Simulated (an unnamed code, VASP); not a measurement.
Two plane-wave programs on Sc

```
Sc
1.0
     5.08648    0.00000    0.00000
    -2.54324    4.40502    0.00000
     0.00000    0.00000    4.82405
Sc
4
Direct
  0.00000 0.00000 0.25000
  0.00000 0.00000 0.75000
  0.33333 0.66667 0.75000
  0.66667 0.33333 0.25000
```

Alike in both runs: functional r2SCAN; k mesh 6 × 6 × 4; occupations gaussian, width 0.1 eV; no spin polarisation.

The unnamed code relaxed the structure, and its values are those at the end. VASP's run is a single point on that final structure, the one shown.

|  | VASP | unnamed code |
| --- | --- | --- |
| version | VASP 6.6.1 | unnamed code |
| potentials or method | VASP PAW PBE potentials, release 64 (Sc_sv) | scalar-relativistic, plane waves, PAW |
| plane-wave cutoff (eV) | 520 | 500 |
| valence electrons in the cell | 44 | 44 |

|  | VASP | unnamed code | unnamed code less VASP |
| --- | --- | --- | --- |
| gap on the k mesh at the Fermi level (eV) | none | none | - |
| pressure (GPa) | 0.2 | 0.0 | -0.23 |

VASP's potentials were made for PBE, not for r2SCAN. A gap of «none» marks a metal or a gap that the smearing closes. With one functional, cell and mesh, what is left measures potentials, basis and numerics.
